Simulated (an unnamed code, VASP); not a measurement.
Rh: VASP beside the unnamed code

```xyz
6
Lattice="1.8900 -1.8900 0.0000 1.8900 0.0000 -1.8900 9.2920 9.2920 9.2920" Properties=species:S:1:pos:R:3 pbc="T T T"
Rh    3.1499   -0.6301   -0.6301
Rh    6.9299    6.9299    6.9299
Rh    3.1499    1.2599    1.2599
Rh    6.9299    3.1499    3.1499
Rh    3.1499    3.1499    3.1499
Rh    6.9299    5.0399    5.0399
```

Alike in both runs: task single point; functional PBEsol; k mesh 25 × 25 × 5; occupations gaussian, width 0.15 eV; no spin polarisation.

```csv
,VASP,unnamed code
version,VASP 6.6.1,unnamed code
potentials or method,"VASP PAW PBE potentials, release 64 (Rh_pv)","scalar-relativistic, plane waves, PAW"
plane-wave cutoff (eV),520,420
valence electrons in the cell,90,102
```

|  | VASP | unnamed code | unnamed code less VASP |
| --- | --- | --- | --- |
| gap on the k mesh at the Fermi level (eV) | none | none | - |
| pressure (GPa) | -4.5 | -4.4 | +0.08 |
| traceless stress, the component that is largest in VASP (GPa) | 0.42 | 0.43 | +0.007 |
| rms of the force components (eV/Å) | 0.148 | 0.147 | -0.0015 |

VASP's potentials were made for PBE, not for PBEsol. Atom by atom the forces differ by 0.002 eV/Å (rms over components). A gap of «none» marks a metal or a gap that the smearing closes. With one functional, cell and mesh, what is left measures potentials, basis and numerics. VASP's potentials hold 90 valence electrons a cell and the unnamed code's 102, so a difference there can come from the potentials and not from the codes.

Cost of the runs:

|  | VASP | unnamed code |
| --- | --- | --- |
| wall time | not given | 22 s |
| run on | 1 core | 2 threads |
| processor | virtual AMD Turin | Intel Xeon 6975P-C (Granite Rapids) |
| launch command | `mpirun -np 1 vasp_std > vasp.out` | `dft run input.yaml --threads 2 --pin off --max-ram 5120MiB --backend cpu --events-out ev --progress --plain --runs-dir out` |

Each time is that of a single run on a host shared with other jobs, which can slow it. A run may also have computed things that aren't shown. The unnamed code was a development build. These times show the scale of the cost.
